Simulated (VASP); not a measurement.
# Re (P6_3/mmc) in VASP: further runs

Runs on Re. Level: PBE. Tasks: single point.

Program: VASP 6.6.1. These are calculated values, not measurements. Logs are shortened: lines on timing, memory, paths and dates and some standing lists are left out, and cuts for length are marked.

### Step 1. The cell of the first run

It takes space group P6_3/mmc (No. 194, hexagonal). The conventional cell has a = 2.689 Å, b = 2.689 Å, c = 4.345 Å, α = 90.00°, β = 90.00°, γ = 120.00°. Within 3.5 Å of Re (site symmetry -6m2) lie 12 Re at 2.67 to 2.69 Å.

### Step 2. Single point, PBE (13.60 Å³/atom)

INCAR

```
  PREC = Accurate
  ENCUT = 520
  EDIFF = 1E-6
  ISMEAR = 0
  SIGMA = 0.1
  LREAL = False
  LASPH = True
  NELM = 100
  ALGO = Fast
  ISIF = 2
  LWAVE = False
  LCHARG = False
  GGA = PE
  NBANDS = 14
```

KPOINTS

```
regular mesh
0
Gamma
  18 18 10
```

POSCAR

```
Re
1.0
    2.6889624784      0.0000000000      0.0000000000
   -1.3444812392      2.3287098162      0.0000000000
    0.0000000000      0.0000000000      4.3453060537
Re
2
Direct
    0.3333333333      0.6666666667      0.2500000000
    0.6666666667      0.3333333333      0.7500000000
```

Potentials or basis: VASP PAW PBE potentials, release 64 (Re).

Started as:

```sh
$ cat potpaw_PBE.64/Re/POTCAR > POTCAR
$ mpirun -np 1 vasp_std > vasp.out
```

OUTCAR:

```text
PREC = Accurate
   ENCUT = 520
   EDIFF = 1E-6
   ISMEAR = 0
   LREAL = False
   LASPH = True
   NELM = 100
   ISIF = 2
   GGA = PE

 ion  position               nearest neighbor table
   1  0.333  0.667  0.250-   2 2.67   2 2.67   2 2.67   2 2.67   2 2.67   2 2.67
   2  0.667  0.333  0.750-   1 2.67   1 2.67   1 2.67   1 2.67   1 2.67   1 2.67

  LATTYP: Found a hexagonal cell.
 ALAT       =     2.6889624784
 C/A-ratio  =     1.6159786864

  Lattice vectors:

 A1 = (   2.6889624784,   0.0000000000,   0.0000000000)
 A2 = (  -1.3444812392,   2.3287098162,   0.0000000000)
 A3 = (   0.0000000000,   0.0000000000,   4.3453060537)

Analysis of symmetry for initial positions (statically):
=====================================================================
 Subroutine PRICEL returns:
 Original cell was already a primitive cell.

 Routine SETGRP: Setting up the symmetry group for a
 hexagonal supercell.

 Subroutine GETGRP returns: Found 24 space group operations
 (whereof 12 operations were pure point group operations)
 out of a pool of 24 trial point group operations.

The static configuration has the point symmetry D_3d.
 The point group associated with its full space group is D_6h.

Analysis of symmetry for dynamics (positions and initial velocities):
=====================================================================
 Subroutine PRICEL returns:
 Original cell was already a primitive cell.

 Routine SETGRP: Setting up the symmetry group for a
 hexagonal supercell.

 Subroutine GETGRP returns: Found 24 space group operations
 (whereof 12 operations were pure point group operations)
 out of a pool of 24 trial point group operations.

The dynamic configuration has the point symmetry D_3d.
 The point group associated with its full space group is D_6h.

 Subroutine INISYM returns: Found 24 space group operations
 (whereof 12 operations are pure point group operations),
 and found     1 'primitive' translations

----------------------------------------------------------------------------------------

                                     Primitive cell

  volume of cell :      27.2095

  direct lattice vectors                    reciprocal lattice vectors
     2.688962478  0.000000000  0.000000000     0.371890649  0.214711166  0.000000000
    -1.344481239  2.328709816  0.000000000     0.000000000  0.429422332  0.000000000
     0.000000000  0.000000000  4.345306054     0.000000000  0.000000000  0.230133387

  length of vectors
     2.688962478  2.688962478  4.345306054     0.429422332  0.429422332  0.230133387

  position of ions in fractional coordinates (direct lattice)
     0.333333333  0.666666667  0.250000000
     0.666666667  0.333333333  0.750000000

  ion indices of the primitive-cell ions
   primitive index   ion index
                 1           1
                 2           2

----------------------------------------------------------------------------------------

 KPOINTS: regular mesh

Automatic generation of k-mesh.
 Grid dimensions read from file:
 generate k-points for:   18   18   10

 Generating k-lattice:

  Cartesian coordinates                     Fractional coordinates (reciprocal lattice)
     0.020660592  0.011928398  0.000000000     0.055555556 -0.000000000  0.000000000
     0.000000000  0.023856796  0.000000000     0.000000000  0.055555556  0.000000000
     0.000000000  0.000000000  0.023013339     0.000000000  0.000000000  0.100000000

  Length of vectors
     0.023856796  0.023856796  0.023013339

  Shift w.r.t. Gamma in fractional coordinates (k-lattice)
     0.000000000  0.000000000  0.000000000

 Subroutine IBZKPT returns following result:
 ===========================================

 Found    222 irreducible k-points:

 Following reciprocal coordinates:
            Coordinates               Weight
  0.000000  0.000000  0.000000      1.000000
  0.055556  0.000000  0.000000      6.000000
  0.111111  0.000000  0.000000      6.000000
  0.166667  0.000000  0.000000      6.000000
  0.222222  0.000000  0.000000      6.000000
  0.277778  0.000000  0.000000      6.000000
[... 16 lines left out ...]
  0.333333  0.111111  0.000000     12.000000
  0.388889  0.111111  0.000000     12.000000
 [... further k-points ...]
   k-points           NKPTS =    222   k-points in BZ     NKDIM =    222   number of bands    NBANDS=     14
   number of dos      NEDOS =    301   number of ions     NIONS =      2
   total plane-waves  NPLWV =  12800
   dimension x,y,z NGX =    20 NGY =   20 NGZ =   32
   dimension x,y,z NGXF=    40 NGYF=   40 NGZF=   64
   ions per type =               2
   NGX,Y,Z   is equivalent  to a cutoff of  12.37, 12.37, 12.24 a.u.
   NGXF,Y,Z  is equivalent  to a cutoff of  24.73, 24.73, 24.49 a.u.
 SYSTEM =  unknown system
   PREC   = accura    normal or accurate (medium, high low for compatibility)
   ISTART =      0    job   : 0-new  1-cont  2-samecut
   ICHARG =      2    charge: 1-file 2-atom 10-const
   ISPIN  =      1    spin polarized calculation?
   LNONCOLLINEAR =      F non collinear calculations
   LSORBIT =      F    spin-orbit coupling
   LASPH  =      T    aspherical Exc in radial PAW
   ENCUT  =  520.0 eV  38.22 Ry    6.18 a.u.   5.00  5.00  8.08*2*pi/ulx,y,z
   NELM   =    100;   NELMIN=  2; NELMDL= -5     # of ELM steps
   EDIFF  = 0.1E-05   stopping-criterion for ELM
   LREAL  =      F    real-space projection
   EDIFFG = 0.1E-04   stopping-criterion for IOM
   NSW    =      0    number of steps for IOM
   IBRION =     -1    ionic relax: 0-MD 1-quasi-New 2-CG
   NFREE  =      0    steps in history (QN), initial steepest desc. (CG)
   ISIF   =      2    stress and relaxation
   ISYM   =      2    0-nonsym 1-usesym 2-fastsym
   POTIM  = 0.5000    time-step for ionic-motion
   TEBEG  =    0.0;   TEEND  =   0.0 temperature during run
   PSTRESS=    0.0 pullay stress
   NELECT =      14.0000    total number of electrons
   NUPDOWN=      -1.0000    fix difference up-down
   EMIN   =  10.00;   EMAX   =-10.00  energy-range for DOS
   EFERMI =   0.00;   METHOD = LEGACY
   ISMEAR =     0;   SIGMA  =   0.10  broadening in eV -4-tet -1-fermi 0-gaus
   EFERMI_NEDOS =   21; number of points for ismear=-14 and -15
   IALGO  =     68    algorithm
   IMIX   =      4    mixing-type and parameters
     AMIX     =   0.40;   BMIX     =  1.00
     AMIX_MAG =   1.60;   BMIX_MAG =  1.00
  volume/ion in A,a.u.               =      13.60        91.81
  Fermi-wavevector in a.u.,A,eV,Ry     =   1.311829  2.478998 23.414215  1.720896
  Thomas-Fermi vector in A             =   2.442264
   LORBIT       =      0    0 simple, 1 ext, 2 COOP (PROOUT), +10 PAW based schemes
   GGA     = PE    functional components
   LHFCALC =     F    Hartree Fock is set to
   AEXX    =    0.0000 exact exchange contribution
   IVDW    =     0    specifies the selected vdW correction
   LEPSILON=     F    determine dielectric tensor
   LRPA    =     F    only Hartree local field effects (RPA)
 non-spin polarized calculation
 RMM-DIIS sequential band-by-band and
 Gauss-broadening in eV      SIGMA  =   0.10
  energy-cutoff  :      520.00
  volume of cell :       27.21
 maximum number of plane-waves:       760
 NGX is ok and might be reduce to    20

 number of electron      14.0000000 magnetization

 Free energy of the ion-electron system (eV)
  ---------------------------------------------------
  ext. energy  EPLUGINS =         0.00000000
  ---------------------------------------------------
  free energy    TOTEN  =       -24.52859595 eV

  energy without entropy =      -24.52125055  energy(sigma->0) =      -24.52492325

 E-fermi :   8.8834     XC(G=0): -14.1666

 val. band max:        8.8778746938   @ k =   0.3889   0.2222   0.3000
 cond. band min:       8.8916833606   @ k =   0.0556   0.0000   0.1000
 fundamental gap:      0.0138086668
 Fermi energy:         8.8833682035

 k-point     1 :       0.0000    0.0000    0.0000
  band No.  band energies     occupation
      1      -1.5198      2.00000
      2       1.6640      2.00000
      3       7.0874      2.00000
      4       7.0874      2.00000
      5       7.0878      2.00000
      6       8.0354      2.00000
      7       8.0354      2.00000
      8       9.0825      0.00486
      9       9.0825      0.00486
     10       9.6954      0.00000
     11      12.6263      0.00000
     12      12.6263      0.00000
     13      19.9770      0.00000
     14      23.1283      0.00000

 k-point     2 :       0.0556    0.0000    0.0000
  band No.  band energies     occupation
      1      -1.3803      2.00000
      2       1.7960      2.00000
      3       6.6768      2.00000
      4       7.2167      2.00000
      5       7.4488      2.00000
      6       7.9312      2.00000
      7       8.1583      2.00000
      8       8.8177      1.64712
      9       8.9687      0.22774
     10       9.2984      0.00000
     11      12.7073      0.00000
     12      13.2863      0.00000
     13      19.9872      0.00000
     14      23.4496      0.00000

 k-point     3 :       0.1111    0.0000    0.0000
  band No.  band energies     occupation
      1      -0.9749      2.00000
      2       2.1653      2.00000
      3       6.1983      2.00000
      4       7.5908      2.00000
      5       7.6002      2.00000
      6       7.8297      2.00000
      7       7.9054      2.00000
      8       8.5216      2.00000
      9       8.6710      1.99733
     10       8.9758      0.19137
     11      12.9087      0.00000
     12      14.6064      0.00000
     13      19.9682      0.00000
     14      24.3482      0.00000
[... 324 lines left out ...]
 k-point    23 :       0.3333    0.1111    0.0000
  band No.  band energies     occupation
      1       2.7031      2.00000
      2       3.0199      2.00000
      3       3.4646      2.00000
      4       6.0094      2.00000
      5       6.5639      2.00000
      6       7.6328      2.00000
      7       7.8352      2.00000
      8      11.4141      0.00000
      9      12.5918      0.00000
     10      13.4574      0.00000
     11      14.1161      0.00000
     12      19.3922      0.00000
     13      20.0444      0.00000
     14      22.1204      0.00000

 k-point    24 :       0.3889    0.1111    0.0000
  band No.  band energies     occupation
      1       2.7440      2.00000
      2       2.9668      2.00000
      3       3.1601      2.00000
      4       6.5123      2.00000
      5       6.5332      2.00000
      6       7.3819      2.00000
      7       8.2093      2.00000
      8      12.4682      0.00000
      9      13.1471      0.00000
     10      13.4802      0.00000
     11      15.2327      0.00000
     12      18.2311      0.00000
     13      19.9921      0.00000
     14      20.9136      0.00000

 [... further k-points ...]

------------------------ aborting loop because EDIFF is reached ----------------------------------------

  FORCE on cell =-STRESS in cart. coord.  units (eV):
  Direction    XX          YY          ZZ          XY          YZ          ZX
  --------------------------------------------------------------------------------------
  -------------------------------------------------------------------------------------
  Total        7.2418804      7.2418804      7.2316272      0.0000000     -0.0000000      0.0000000
  in kB      426.4238064    426.4238064    425.8200655      0.0000000     -0.0000000      0.0000000
  external PRESSURE =     426.2225594 kB  Pullay stress =       0.0000000 kB

 VOLUME and BASIS-vectors are now :
 -----------------------------------------------------------------------------
  energy-cutoff  :      520.00
  volume of cell :       27.21
      direct lattice vectors                 reciprocal lattice vectors
     2.688962478  0.000000000  0.000000000     0.371890649  0.214711166  0.000000000
    -1.344481239  2.328709816  0.000000000     0.000000000  0.429422332  0.000000000
     0.000000000  0.000000000  4.345306054     0.000000000  0.000000000  0.230133387

 POSITION                                       TOTAL-FORCE (eV/Angst)
 -----------------------------------------------------------------------------------
     -0.00000      1.55247      1.08633        -0.000000     -0.000000      0.000000
      1.34448      0.77624      3.25898         0.000000      0.000000      0.000000
 -----------------------------------------------------------------------------------
    total drift:                               -0.000000      0.000000     -0.000000

  FREE ENERGIE OF THE ION-ELECTRON SYSTEM (eV)
  ---------------------------------------------------
  free  energy   TOTEN  =       -24.5285959514 eV

  energy  without entropy=      -24.5212505550  energy(sigma->0) =      -24.52492325
```

It took 30 s on 1 thread of Intel Xeon 6975P-C (Granite Rapids), shared host; peak memory 0.19 GiB.

Results:

```
Free energy            : -24.5286 eV
Pressure               : 42.6 GPa
Band gap on the k mesh : zero (bands 7 and 8 overlap by 3.67 eV)
```

Caveat: the cell stands under pressure; spin-orbit coupling is left out, which moves the levels of the heavy elements.

### Step 3. Single point, PBE (14.05 Å³/atom)

This run uses another cell than the first one, of 14.05 Å³/atom.

INCAR

```
ALGO = Normal ; EDIFF = 1E-6
ENCUT = 520 ; GGA = PE
ISIF = 2 ; ISMEAR = 0
LASPH = T ; LCHARG = T
LELF = T ; LREAL = F
LVHAR = T ; LWAVE = F
NBANDS = 14 ; NELM = 100
PREC = Accurate ; SIGMA = 0.1
```

KPOINTS

```
k-points
0
Gamma
  18 18 10
```

POSCAR

```
Re
1.0
    2.7181926215      0.0000000000      0.0000000000
   -1.3590963107      2.3540238626      0.0000000000
    0.0000000000      0.0000000000      4.3925413419
Re
2
Direct
    0.3333333333      0.6666666667      0.2500000000
    0.6666666667      0.3333333333      0.7500000000
```

Potentials or basis: VASP PAW PBE potentials, release 64 (Re).

Started as:

```sh
$ cat potpaw_PBE.64/Re/POTCAR > POTCAR
$ mpirun -np 1 vasp_std > vasp.out
```

Wall time 32 s (1 thread of Intel Xeon 6975P-C (Granite Rapids), shared host); peak memory 0.2 GiB.

Results (log left out):

```yaml
Free_energy: -24.7196 eV
Pressure: 25.8 GPa
Band_gap_on_the_k_mesh: zero (bands 7 and 8 overlap by 3.45 eV)
```

Levels at points of the mesh, in eV from the Fermi level:
```csv
k point,band 4,band 5,band 6,band 7,band 8,band 9,band 10,band 11
"(0.00, 0.00, 0.00)",-1.69,-1.69,-0.79,-0.79,0.21,0.21,0.73,3.59
"(0.50, 0.00, 0.00)",-2.07,-1.73,-1.44,-0.62,4.27,4.70,4.85,6.49
"(0.00, 0.00, 0.50)",-2.51,-1.83,-1.83,-1.83,-1.83,2.73,2.73,2.73
"(0.50, 0.00, 0.50)",-4.36,0.42,0.42,1.04,1.04,4.60,4.60,5.11
```

Caveat: the cell stands under pressure; spin-orbit coupling is left out, which moves the levels of the heavy elements.

### Step 4. Single point, PBE (14.50 Å³/atom)

This run uses another cell than the first one, of 14.50 Å³/atom.

INCAR

```
SYSTEM = Re
ALGO = Normal
EDIFF = 1E-6
ENCUT = 520
GGA = PE
ISIF = 2
ISMEAR = 0
LASPH = .TRUE.
LCHARG = .FALSE.
LREAL = .FALSE.
LWAVE = .FALSE.
NBANDS = 14
NELM = 80
PREC = Accurate
SIGMA = 0.1
```

KPOINTS

```
k-points
0
G
  18 18 10
  0 0 0
```

POSCAR

```
Re
1.0
    2.7468072782      0.0000000000      0.0000000000
   -1.3734036391      2.3788048822      0.0000000000
    0.0000000000      0.0000000000      4.4387820173
Re
2
Direct
    0.3333333333      0.6666666667      0.2500000000
    0.6666666667      0.3333333333      0.7500000000
```

Started as:

```sh
$ cat potpaw_PBE.64/Re/POTCAR > POTCAR
$ mpirun -np 1 vasp_std > vasp.out
```

Run time: 34 s. Hardware: 1 thread of Intel Xeon 6975P-C (Granite Rapids), shared host; peak memory 0.2 GiB.

Results (log left out):

| Property | Result |
| --- | --- |
| Free energy | -24.8238 eV |
| Pressure | 11.6 GPa |
| Band gap on the k mesh | zero (bands 7 and 8 overlap by 3.25 eV) |

Stress tensor (GPa, compression positive):
```
11.58  0.00  0.00
 0.00 11.58  0.00
 0.00  0.00 11.50
```

Levels at points of the mesh, in eV from the Fermi level:
```csv
k point,band 3,band 4,band 5,band 6,band 7,band 8,band 9,band 10,band 11,band 12
"(0.00, 0.00, 0.00)",-1.61,-1.60,-1.60,-0.75,-0.75,0.21,0.21,0.65,3.44,3.44
"(0.50, 0.00, 0.00)",-5.34,-1.96,-1.72,-1.39,-0.60,4.07,4.48,4.62,6.20,7.22
"(0.00, 0.00, 0.50)",-2.41,-2.41,-1.73,-1.73,-1.73,-1.73,2.62,2.62,2.62,2.62
"(0.50, 0.00, 0.50)",-4.17,-4.17,0.41,0.41,0.97,0.97,4.39,4.39,4.89,4.89
```

Caveat: the cell stands under pressure; spin-orbit coupling is left out, which moves the levels of the heavy elements.

### Step 5. Overview

```tsv
cell	gap on the mesh (eV)	pressure (GPa)
a = 2.689, b = 2.689, c = 4.345 Å, angles 90.0, 90.0, 120.0°, 2 atoms	none	42.6
a = 2.718, b = 2.718, c = 4.393 Å, angles 90.0, 90.0, 120.0°, 2 atoms	none	25.8
a = 2.747, b = 2.747, c = 4.439 Å, angles 90.0, 90.0, 120.0°, 2 atoms	none	11.6
```

Alike in all rows: task single point; level PBE; potentials or basis VASP PAW PBE potentials, release 64 (Re); no spin polarisation; k mesh 18 × 18 × 10; cutoff (eV) 520; smearing gaussian 0.1 eV.

Caveats: the cell stands under pressure; spin-orbit coupling is left out, which moves the levels of the heavy elements.

Total energies depend on the potentials used, so only differences within one code and one set of settings carry meaning.
